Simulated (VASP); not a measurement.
A run of VASP 6.6.1 is set up as follows.

File INCAR:

```
SYSTEM = BiW3
PREC     = Accurate       ! precision mode
ENCUT    = 600            ! plane-wave cutoff, eV
EDIFF    = 1E-6           ! SCF threshold, eV
ISMEAR   = 0              ! smearing method
SIGMA    = 0.1            ! smearing width, eV
LREAL    = .False.        ! projectors in reciprocal space
LASPH    = .True.         ! aspherical terms in the spheres
NELM     = 100            ! most SCF steps
ALGO     = Fast           ! electronic algorithm
ISIF     = 3              ! what is computed and relaxed
LWAVE    = .False.        ! write WAVECAR
LCHARG   = .False.        ! write CHGCAR
GGA      = PE             ! functional
IVDW     = 13             ! dispersion correction
IBRION   = 2              ! ionic algorithm
NSW      = 100            ! ionic steps
EDIFFG   = -0.01          ! ionic threshold
```

KPOINTS

```
Automatic mesh
0
Gamma
  12 12 12
  0 0 0
```

File POSCAR:

```
BiW3
1.0
    4.1645845864      0.0000000000      0.0000000000
    0.0000000000      4.1645845864      0.0000000000
    0.0000000000      0.0000000000      4.1645845864
Bi W
1 3
Direct
    0.0000000000      0.0000000000      0.0000000000
    0.0000000000      0.5000000000      0.5000000000
    0.5000000000      0.0000000000      0.5000000000
    0.5000000000      0.5000000000      0.0000000000
```

Potentials or basis: VASP PAW PBE potentials, release 64 (Bi_d, W_sv).

The run is started by

```sh
$ cat potpaw_PBE.64/Bi_d/POTCAR potpaw_PBE.64/W_sv/POTCAR > POTCAR
$ mpirun -np 1 vasp_std > vasp.out
```

(1) Estimate the dispersion energy per atom.

(2) Predict the relaxed cell.

Results:

(1) -0.702 eV.

(2) a = 4.132 Å, b = 4.132 Å, c = 4.132 Å, α = 90.00°, β = 90.00°, γ = 90.00°.

The PBE+D4 cell relaxation behind this (4 atoms in its input) needed 18 min of wall time on one MPI rank of Intel Xeon 6975P-C (Granite Rapids). The host was shared with other jobs, which can slow a run.
